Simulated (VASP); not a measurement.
# CoPdO2 (R-3m) in VASP: single point with PBE+U

Aim: the single point of CoPdO2 with PBE+U.

All numbers are computed with VASP 6.6.1; they aren't measurements. Logs are shortened: lines on timing, memory, paths and dates and some standing lists are left out, and cuts for length are marked.

## Step 1: The cell of the first run

The structure is trigonal, space group R-3m (No. 166). Conventional cell: a = 2.863 Å, b = 2.863 Å, c = 17.873 Å, α = 90.00°, β = 90.00°, γ = 120.00°. Co (site symmetry -3m) has 6 O at 1.92 Å within 2.5 Å. Pd (site symmetry -3m) has 2 O at 2.01 Å within 2.7 Å. Within 2.6 Å of O (site symmetry 3m) lie 3 Co at 1.92 Å and 1 Pd at 2.01 Å and 3 O at 2.55 Å.

## Step 2: Single point, PBE+U, collinear spin, ferrimagnetic start

INCAR

```
  PREC = Accurate
  ENCUT = 600
  EDIFF = 1E-6
  ISMEAR = 0
  SIGMA = 0.1
  LREAL = False
  LASPH = True
  NELM = 200
  ALGO = Normal
  ISIF = 2
  LWAVE = False
  LCHARG = True
  ISPIN = 2
  MAGMOM = 3 -2 0 0
  LORBIT = 11
  LMAXMIX = 4
  LDAU = True
  LDAUTYPE = 2
  LDAUL = 2 -1 -1
  LDAUU = 3.3 0 0
  LDAUJ = 0 0 0
  LDAUPRINT = 1
  GGA = PE
  LELF = True
  LVHAR = True
  NBANDS = 28
  GGA_COMPAT = False
```

KPOINTS

```
Automatic mesh
0
Gamma
  9 9 9
```

POSCAR

```
CoPdO2
1.0
    1.4316899070      0.8265865530      5.9577715760
   -1.4316899070      0.8265865530      5.9577715760
    0.0000000000     -1.6531731070      5.9577715760
Co Pd O
1 1 2
Direct
    0.5000000000      0.5000000000      0.5000000000
    0.0000000000      0.0000000000      0.0000000000
    0.8875240000      0.8875240000      0.8875240000
    0.1124760000      0.1124760000      0.1124760000
```

Potentials or basis: VASP PAW PBE potentials, release 64 (Co, Pd, O).

The run is started by

```sh
cat potpaw_PBE.64/Co/POTCAR potpaw_PBE.64/Pd/POTCAR potpaw_PBE.64/O/POTCAR > POTCAR
mpirun -np 1 vasp_std > vasp.out
```

OUTCAR:

```text
PREC = Accurate
   ENCUT = 600
   EDIFF = 1E-6
   ISMEAR = 0
   LREAL = False
   LASPH = True
   NELM = 200
   ISIF = 2
   ISPIN = 2
   LORBIT = 11
   GGA = PE

 ion  position               nearest neighbor table
   1  0.500  0.500  0.500-   4 1.92   4 1.92   3 1.92   3 1.92   4 1.92   3 1.92
   2  0.000  0.000  0.000-   3 2.01   4 2.01
   3  0.888  0.888  0.888-   1 1.92   1 1.92   1 1.92   2 2.01
   4  0.112  0.112  0.112-   1 1.92   1 1.92   1 1.92   2 2.01

  LATTYP: Found a trigonal (rhomboedric) cell.
 ALAT       =     6.1828814861
 COS(alpha) =     0.8927626488

  Lattice vectors:

 A1 = (   1.4316899070,   0.8265865530,   5.9577715760)
 A2 = (  -1.4316899070,   0.8265865530,   5.9577715760)
 A3 = (   0.0000000000,  -1.6531731070,   5.9577715760)

Analysis of symmetry for initial positions (statically):
=====================================================================
 Subroutine PRICEL returns:
 Original cell was already a primitive cell.

 Routine SETGRP: Setting up the symmetry group for a
 trigonal (rhombohedral) supercell.

 Subroutine GETGRP returns: Found 12 space group operations
 (whereof 12 operations were pure point group operations)
 out of a pool of 12 trial point group operations.

The static configuration has the point symmetry D_3d.

Analysis of symmetry for dynamics (positions and initial velocities):
=====================================================================
 Subroutine PRICEL returns:
 Original cell was already a primitive cell.

 Routine SETGRP: Setting up the symmetry group for a
 trigonal (rhombohedral) supercell.

 Subroutine GETGRP returns: Found 12 space group operations
 (whereof 12 operations were pure point group operations)
 out of a pool of 12 trial point group operations.

The dynamic configuration has the point symmetry D_3d.
[... 184 lines left out ...]
  o =  0.5402  v =  0.0000  0.0000  0.0000  0.0000  0.0000  0.9982 -0.0000  0.0000  0.0593 -0.0000      0.0000  0.0000  0.0000  0.0000  0.0000  0.0000  0.0000  0.0000  0.0000  0.0000
  o =  0.5402  v =  0.0000  0.0000  0.0000  0.0000  0.0000 -0.0000 -0.0593  0.0000 -0.0000 -0.9982      0.0000  0.0000  0.0000  0.0000  0.0000  0.0000  0.0000  0.0000  0.0000  0.0000
  o =  0.9005  v = -0.6628  0.0000  0.0000  0.7488  0.0000  0.0000  0.0000  0.0000  0.0000  0.0000      0.0000  0.0000  0.0000  0.0000  0.0000  0.0000  0.0000  0.0000  0.0000  0.0000
  o =  0.9005  v =  0.0000 -0.7488 -0.0000 -0.0000  0.6628  0.0000  0.0000  0.0000  0.0000  0.0000      0.0000  0.0000  0.0000  0.0000  0.0000  0.0000  0.0000  0.0000  0.0000  0.0000
  o =  0.9624  v =  0.0000  0.0000  0.0000  0.0000  0.0000  0.0000  0.0000 -1.0000  0.0000 -0.0000      0.0000  0.0000  0.0000  0.0000  0.0000  0.0000  0.0000  0.0000  0.0000  0.0000
  o =  0.9718  v =  0.0000  0.0000 -1.0000  0.0000  0.0000  0.0000  0.0000  0.0000  0.0000  0.0000      0.0000  0.0000  0.0000  0.0000  0.0000  0.0000  0.0000  0.0000  0.0000  0.0000
  o =  0.9754  v = -0.7488  0.0000 -0.0000 -0.6628 -0.0000  0.0000  0.0000  0.0000  0.0000  0.0000      0.0000  0.0000  0.0000  0.0000  0.0000  0.0000  0.0000  0.0000  0.0000  0.0000
  o =  0.9754  v =  0.0000  0.6628  0.0000 -0.0000  0.7488  0.0000  0.0000  0.0000  0.0000  0.0000      0.0000  0.0000  0.0000  0.0000  0.0000  0.0000  0.0000  0.0000  0.0000  0.0000

 number of electron      30.9999999 magnetization       2.1797832

 Free energy of the ion-electron system (eV)
  ---------------------------------------------------
  ext. energy  EPLUGINS =         0.00000000
  ---------------------------------------------------
  free energy    TOTEN  =       -22.47292056 eV

  energy without entropy =      -22.45026486  energy(sigma->0) =      -22.46159271

 E-fermi :   7.4582     XC(G=0): -12.3040

 val. band max:        7.4578504754   @ k =   0.3333   0.2222   0.2222
 cond. band min:       7.4624547056   @ k =  -0.4444   0.4444   0.4444
 fundamental gap:      0.0046042302
 Fermi energy:         7.4582464667

 spin component 1

 k-point     1 :       0.0000    0.0000    0.0000
  band No.  band energies     occupation
      1     -13.1985      1.00000
      2     -11.3259      1.00000
      3      -1.1162      1.00000
      4       0.3337      1.00000
      5       0.3337      1.00000
      6       2.5930      1.00000
[... 1433 lines left out ...]
     26      23.1787      0.00000
     27      24.7292      0.00000

 [... further k-points ...]

 [bands above 27 left out]

------------------------ aborting loop because EDIFF is reached ----------------------------------------

  FORCE on cell =-STRESS in cart. coord.  units (eV):
  Direction    XX          YY          ZZ          XY          YZ          ZX
  --------------------------------------------------------------------------------------
  -------------------------------------------------------------------------------------
  Total        3.7184755      3.7184755      2.5222247      0.0000000     -0.0000000      0.0000000
  in kB      140.8325700    140.8325701     95.5260791      0.0000000     -0.0000000      0.0000000
  external PRESSURE =     125.7304064 kB  Pullay stress =       0.0000000 kB

 VOLUME and BASIS-vectors are now :
 -----------------------------------------------------------------------------
  energy-cutoff  :      600.00
  volume of cell :       42.30
      direct lattice vectors                 reciprocal lattice vectors
     1.431689907  0.826586553  5.957771576     0.349237637  0.201632444  0.055949331
    -1.431689907  0.826586553  5.957771576    -0.349237637  0.201632444  0.055949331
     0.000000000 -1.653173107  5.957771576     0.000000000 -0.403264887  0.055949331

 POSITION                                       TOTAL-FORCE (eV/Angst)
 -----------------------------------------------------------------------------------
      0.00000     -0.00000      8.93666        -0.000000      0.000000      0.000000
      0.00000      0.00000      0.00000         0.000000      0.000000      0.000000
      0.00000     -0.00000     15.86300         0.000000     -0.000000      1.431930
      0.00000     -0.00000      2.01032         0.000000      0.000000     -1.431930
 -----------------------------------------------------------------------------------
    total drift:                               -0.000000      0.000000     -0.000000

  FREE ENERGIE OF THE ION-ELECTRON SYSTEM (eV)
  ---------------------------------------------------
  free  energy   TOTEN  =       -22.4729205565 eV

  energy  without entropy=      -22.4502648575  energy(sigma->0) =      -22.46159271

 total charge

# of ion       s       p       d       tot
------------------------------------------
    1        0.423   0.648   7.246   8.317
    2        0.463   0.450   8.434   9.346
    3        1.571   3.442   0.000   5.013
    4        1.571   3.442   0.000   5.013
--------------------------------------------------
tot          4.028   7.982  15.680  27.690

 magnetization (x)

# of ion       s       p       d       tot
------------------------------------------
    1        0.014   0.022   2.165   2.201
    2       -0.000   0.008  -0.117  -0.109
    3        0.014   0.023   0.000   0.038
    4        0.014   0.023   0.000   0.038
--------------------------------------------------
tot          0.043   0.077   2.048   2.168
```

Run time: 38 min. Hardware: 1 thread of Oxide Virtual Turin-like, shared host; peak memory 0.55 GiB.

Results:

| Property | Result |
| --- | --- |
| Free energy | -22.4729 eV |
| Pressure | 12.6 GPa |
| Largest force | 1.432 eV/Å |
| Net moment | 2.18 μB per cell |
| Site moments | Co +2.20; Pd -0.11; O +0.04 μB |
| Valence electrons inside the program's atomic spheres | Co 8.32; Pd 9.35; O 5.01 |

Forces on the atoms (eV/Å):
```
Co   0.000  0.000  0.000
Pd   0.000  0.000  0.000
O    0.000  0.000  1.432
O    0.000  0.000 -1.432
```

Levels at points of the mesh, in eV from the Fermi level:
Spin up:
```csv
k point,band 14,band 15,band 16,band 17,band 18,band 19,band 20,band 21
"(0.00, 0.00, 0.00)",-2.39,-1.74,-1.74,0.87,0.87,2.87,6.44,9.08
```
Spin down:
| k point | band 11 | band 12 | band 13 | band 14 | band 15 | band 16 | band 17 | band 18 |
| --- | --- | --- | --- | --- | --- | --- | --- | --- |
| (0.00, 0.00, 0.00) | -2.46 | -1.71 | -1.52 | -1.52 | 0.03 | 0.03 | 2.95 | 3.06 |

Eigenvalues of the final occupation matrices:
```
    site  spin  trace               eigenvalues
site 1 d     1   4.72  0.90 0.90 0.97 0.98 0.98
site 1 d     2   2.56  0.26 0.26 0.54 0.54 0.96
```

Caveat: the cell stands under pressure; a cell with one magnetic atom can't hold antiferromagnetic order, which such compounds often take; forces of over 1 eV/Å act on the atoms, so gaps and moduli don't describe the material at rest.
